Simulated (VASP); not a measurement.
# AlO2 (Fm-3m) in VASP: single point with PBE

Aim: the single point of AlO2 with PBE.

All numbers are computed with VASP 6.6.1; they aren't measurements. Logs are shortened: lines on timing, memory, paths and dates and some standing lists are left out, and cuts for length are marked.

**1. The cell of the first run**

It takes space group Fm-3m (No. 225, cubic). The conventional cell has a = 4.978 Å, b = 4.978 Å, c = 4.978 Å, α = 90.00°, β = 90.00°, γ = 90.00°. Al (site symmetry m-3m) has 8 O at 2.16 Å within 2.9 Å. O (site symmetry -43m) has 4 Al at 2.16 Å and 6 O at 2.49 Å within 2.9 Å.

The cell was generated, and may not be a known phase.

**2. Single point, PBE**

The input, INCAR:

```
SYSTEM = AlO2
ALGO     = Normal         ! electronic algorithm
EDIFF    = 1E-6           ! SCF threshold, eV
ENCUT    = 600            ! plane-wave cutoff, eV
GGA      = PE             ! functional
GGA_COMPAT= .FALSE.      
ISIF     = 2              ! what is computed and relaxed
ISMEAR   = 0              ! smearing method
LASPH    = .TRUE.         ! aspherical terms in the spheres
LCHARG   = .TRUE.         ! write CHGCAR
LELF     = .TRUE.         ! ELF
LREAL    = .FALSE.        ! projectors in reciprocal space
LVHAR    = .TRUE.       
LWAVE    = .FALSE.        ! write WAVECAR
NBANDS   = 14             ! bands
NELM     = 120            ! most SCF steps
PREC     = Accurate       ! precision mode
SIGMA    = 0.1            ! smearing width, eV
```

The input, KPOINTS:

```
k-points
0
G
  6 6 6
  0 0 0
```

The input, POSCAR:

```
AlO2
1.0
    0.0000000000      2.4890733900      2.4890733900
    2.4890733900      0.0000000000      2.4890733900
    2.4890733900      2.4890733900      0.0000000000
Al O
1 2
Direct
    0.0000000000      0.0000000000      0.0000000000
    0.2500000000      0.2500000000      0.2500000000
    0.7500000000      0.7500000000      0.7500000000
```

Potentials or basis: VASP PAW PBE potentials, release 64 (Al, O).

The run is started by

```bash
$ cat potpaw_PBE.64/Al/POTCAR potpaw_PBE.64/O/POTCAR > POTCAR
$ mpirun -np 1 vasp_std > vasp.out
```

OUTCAR:

```text
SYSTEM = AlO2
   EDIFF = 1E-6
   ENCUT = 600
   GGA = PE
   ISIF = 2
   ISMEAR = 0
   LASPH = .TRUE.
   LREAL = .FALSE.
   NELM = 120
   PREC = Accurate

 ion  position               nearest neighbor table
   1  0.000  0.000  0.000-   3 2.16   3 2.16   3 2.16   2 2.16   3 2.16   2 2.16   2 2.16   2 2.16

   2  0.250  0.250  0.250-   1 2.16   1 2.16   1 2.16   1 2.16
   3  0.750  0.750  0.750-   1 2.16   1 2.16   1 2.16   1 2.16

  LATTYP: Found a face centered cubic cell.
 ALAT       =     4.9781467800

  Lattice vectors:

 A1 = (   0.0000000000,   2.4890733900,   2.4890733900)
 A2 = (   2.4890733900,   0.0000000000,   2.4890733900)
 A3 = (   2.4890733900,   2.4890733900,   0.0000000000)

Analysis of symmetry for initial positions (statically):
=====================================================================
 Subroutine PRICEL returns:
 Original cell was already a primitive cell.

 Routine SETGRP: Setting up the symmetry group for a
 face centered cubic supercell.

 Subroutine GETGRP returns: Found 48 space group operations
 (whereof 48 operations were pure point group operations)
 out of a pool of 48 trial point group operations.

The static configuration has the point symmetry O_h .

Analysis of symmetry for dynamics (positions and initial velocities):
=====================================================================
 Subroutine PRICEL returns:
 Original cell was already a primitive cell.

 Routine SETGRP: Setting up the symmetry group for a
 face centered cubic supercell.

 Subroutine GETGRP returns: Found 48 space group operations
 (whereof 48 operations were pure point group operations)
 out of a pool of 48 trial point group operations.

The dynamic configuration has the point symmetry O_h .

 Subroutine INISYM returns: Found 48 space group operations
 (whereof 48 operations are pure point group operations),
 and found     1 'primitive' translations

----------------------------------------------------------------------------------------

                                     Primitive cell

  volume of cell :      30.8420

  direct lattice vectors                    reciprocal lattice vectors
     0.000000000  2.489073390  2.489073390    -0.200877966  0.200877966  0.200877966
     2.489073390  0.000000000  2.489073390     0.200877966 -0.200877966  0.200877966
     2.489073390  2.489073390  0.000000000     0.200877966  0.200877966 -0.200877966

  length of vectors
     3.520081346  3.520081346  3.520081346     0.347930843  0.347930843  0.347930843
[... 85 lines left out ...]
   NELECT =      15.0000    total number of electrons
   NUPDOWN=      -1.0000    fix difference up-down
   EMIN   =  10.00;   EMAX   =-10.00  energy-range for DOS
   EFERMI =   0.00;   METHOD = LEGACY
   ISMEAR =     0;   SIGMA  =   0.10  broadening in eV -4-tet -1-fermi 0-gaus
   EFERMI_NEDOS =   21; number of points for ismear=-14 and -15
   IALGO  =     38    algorithm
   IMIX   =      4    mixing-type and parameters
     AMIX     =   0.40;   BMIX     =  1.00
     AMIX_MAG =   1.60;   BMIX_MAG =  1.00
  volume/ion in A,a.u.               =      10.28        69.38
  Fermi-wavevector in a.u.,A,eV,Ry     =   1.287432  2.432893 22.551392  1.657481
  Thomas-Fermi vector in A             =   2.419446
   LORBIT       =      0    0 simple, 1 ext, 2 COOP (PROOUT), +10 PAW based schemes
   GGA     = PE    functional components
   LHFCALC =     F    Hartree Fock is set to
   AEXX    =    0.0000 exact exchange contribution
   IVDW    =     0    specifies the selected vdW correction
   LEPSILON=     F    determine dielectric tensor
   LRPA    =     F    only Hartree local field effects (RPA)
 non-spin polarized calculation
 Gauss-broadening in eV      SIGMA  =   0.10
  energy-cutoff  :      600.00
  volume of cell :       30.84
 maximum number of plane-waves:      1056
   NGX = 13   NGY = 13   NGZ = 13

 number of electron      15.0000005 magnetization

 Free energy of the ion-electron system (eV)
  ---------------------------------------------------
  ext. energy  EPLUGINS =         0.00000000
  ---------------------------------------------------
  free energy    TOTEN  =       -18.71906137 eV

  energy without entropy =      -18.70675437  energy(sigma->0) =      -18.71290787

 E-fermi :   4.2071     XC(G=0): -10.7533

 val. band max:        4.1163090016   @ k =   0.3333   0.3333   0.0000
 cond. band min:       4.2639422597   @ k =  -0.3333   0.3333   0.1667
 fundamental gap:      0.1476332581
 Fermi energy:         4.2071105658

 k-point     1 :       0.0000    0.0000    0.0000
  band No.  band energies     occupation
      1     -14.6041      2.00000
      2     -10.9426      2.00000
      3       1.0571      2.00000
      4       1.0571      2.00000
      5       1.0571      2.00000
      6       3.6461      2.00000
      7       3.6461      2.00000
      8       3.6461      2.00000
      9       7.9157      0.00000
     10      13.4219      0.00000
     11      13.4219      0.00000
     12      13.4219      0.00000
     13      18.5186      0.00000
     14      18.5186      0.00000
[... 241 lines left out ...]
      1     -12.8590      2.00000
      2     -12.2869      2.00000
      3      -2.0340      2.00000
      4      -0.8342      2.00000
      5       0.6853      2.00000
      6       2.9150      2.00000
      7       4.3883      0.01038
      8       4.7171      0.00000
      9      11.0389      0.00000
     10      14.6782      0.00000
     11      14.8155      0.00000
     12      16.7365      0.00000
     13      17.8875      0.00000
     14      21.2688      0.00000

------------------------ aborting loop because EDIFF is reached ----------------------------------------

  FORCE on cell =-STRESS in cart. coord.  units (eV):
  Direction    XX          YY          ZZ          XY          YZ          ZX
  --------------------------------------------------------------------------------------
  -------------------------------------------------------------------------------------
  Total       -4.6725418     -4.6725418     -4.6725418      0.0000000      0.0000000     -0.0000000
  in kB     -242.7284441   -242.7284441   -242.7284441      0.0000000      0.0000000     -0.0000000
  external PRESSURE =    -242.7284441 kB  Pullay stress =       0.0000000 kB

 VOLUME and BASIS-vectors are now :
 -----------------------------------------------------------------------------
  energy-cutoff  :      600.00
  volume of cell :       30.84
      direct lattice vectors                 reciprocal lattice vectors
     0.000000000  2.489073390  2.489073390    -0.200877966  0.200877966  0.200877966
     2.489073390  0.000000000  2.489073390     0.200877966 -0.200877966  0.200877966
     2.489073390  2.489073390  0.000000000     0.200877966  0.200877966 -0.200877966

 POSITION                                       TOTAL-FORCE (eV/Angst)
 -----------------------------------------------------------------------------------
      0.00000      0.00000      0.00000        -0.000000      0.000000     -0.000000
      1.24454      1.24454      1.24454         0.000000      0.000000     -0.000000
      3.73361      3.73361      3.73361        -0.000000     -0.000000      0.000000
 -----------------------------------------------------------------------------------
    total drift:                                0.000000      0.000000      0.000000

  FREE ENERGIE OF THE ION-ELECTRON SYSTEM (eV)
  ---------------------------------------------------
  free  energy   TOTEN  =       -18.7190613664 eV

  energy  without entropy=      -18.7067543724  energy(sigma->0) =      -18.71290787
```

OSZICAR:

```text
N       E                     dE             d eps       ncg     rms          rms(c)
DAV:   1     0.583324466514E+02    0.58332E+02   -0.78285E+03   456   0.103E+03
DAV:   2    -0.171993908595E+02   -0.75532E+02   -0.69380E+02   618   0.224E+02
DAV:   3    -0.201936172571E+02   -0.29942E+01   -0.29471E+01   532   0.431E+01
DAV:   4    -0.202119887101E+02   -0.18371E-01   -0.18369E-01   538   0.396E+00
DAV:   5    -0.202122048407E+02   -0.21613E-03   -0.21613E-03   532   0.433E-01    0.689E+00
DAV:   6    -0.187419899587E+02    0.14702E+01   -0.31235E+00   448   0.154E+01    0.223E+00
DAV:   7    -0.187228790675E+02    0.19111E-01   -0.70623E-02   490   0.226E+00    0.133E+00
DAV:   8    -0.187183375324E+02    0.45415E-02   -0.30355E-02   454   0.181E+00    0.194E-01
DAV:   9    -0.187187286312E+02   -0.39110E-03   -0.11256E-03   514   0.261E-01    0.135E-01
DAV:  10    -0.187190639213E+02   -0.33529E-03   -0.36403E-04   460   0.141E-01    0.268E-02
DAV:  11    -0.187190594347E+02    0.44867E-05   -0.11446E-05   508   0.280E-02    0.838E-03
DAV:  12    -0.187190614940E+02   -0.20593E-05   -0.55874E-06   454   0.156E-02    0.348E-03
DAV:  13    -0.187190613664E+02    0.12755E-06   -0.32988E-07   320   0.515E-03
   1 F= -.18719061E+02 E0= -.18712908E+02  d E =-.123070E-01
```

stdout:

```text
POSCAR found type information on POSCAR AlO
 POSCAR found :  2 types and       3 ions
 scaLAPACK will be used
 LDA part: xc-table for (Slater+PW92), standard interpolation
 POSCAR, INCAR and KPOINTS ok, starting setup
 FFT: planning ... GRIDC
 FFT: planning ... GRID_SOFT
 FFT: planning ... GRID
 WAVECAR not read
 entering main loop
```

Wall time 8.4 s (1 thread of Intel Xeon 8481C, shared host); peak memory 0.15 GiB.

Results:

* Free energy: -18.7191 eV
* Pressure: -24.3 GPa
* Band gap on the k mesh: zero (an odd number of electrons rules out a gap without spin polarisation)

Caveat: the k points lie up to 0.36 Å⁻¹ apart, too coarse for converged energies and pressures of a metal; an odd number of electrons without spin polarisation forces a metal; a magnetic or distorted state may lie lower.

The gap in the log of VASP goes by the Fermi energy; the results here count the filled bands.